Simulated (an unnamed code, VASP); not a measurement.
## TiO2: VASP beside the unnamed code

```
Ti O
1.0
    -1.89210    1.89210    4.75730
     1.89210   -1.89210    4.75730
     1.89210    1.89210   -4.75730
Ti O
2 4
Direct
  0.75000 0.25000 0.50000
  0.00000 0.00000 0.00000
  0.79190 0.79190 0.00000
  0.54190 0.04190 0.50000
  0.95810 0.45810 0.50000
  0.20810 0.20810 0.00000
```

Alike in both runs: task relaxation of cell and atoms; functional PBEsol; k mesh 10 × 10 × 10; occupations fermi-dirac, width 0.05 eV; no spin polarisation; Hubbard terms Ti d U = 2.0 eV.

```csv
,VASP,unnamed code
version,VASP 6.6.1,unnamed code
potentials or method,"VASP PAW PBE potentials, release 64 (Ti_sv, O)",unnamed-code PAW
plane-wave cutoff (eV),600,420
valence electrons in the cell,48,48
```

```csv
,VASP,unnamed code,unnamed code less VASP
"gap on the k mesh at the Fermi level, each at its own relaxed structure (eV)",2.30,2.36,+0.060
relaxed volume (Å³/atom),11.51,11.41,-0.100
relaxed length of the cell vector where the two differ most in proportion (Å),5.482,5.493,+0.0113
```

VASP's potentials were made for PBE, not for PBEsol. The programs project onto different local orbitals, so the same U acts differently, and such runs can settle in different states.

Noted on the unnamed code's run: the plane-wave basis is chosen anew once the cell has moved, so the energies of steps on either side of that aren't comparable.

Time and hardware:

- unnamed code: 70 s of wall time on 1 thread of an Intel Xeon at 2.3 GHz, started by `dft run input.yaml --threads 1 --pin off --max-ram 3584MiB --backend cpu --events-out ev --progress --plain --runs-dir out`.

Each run was timed once on a host shared with other jobs, which can slow it. The unnamed code's time covers its whole relaxation, of 7 steps. The unnamed code was a development build.
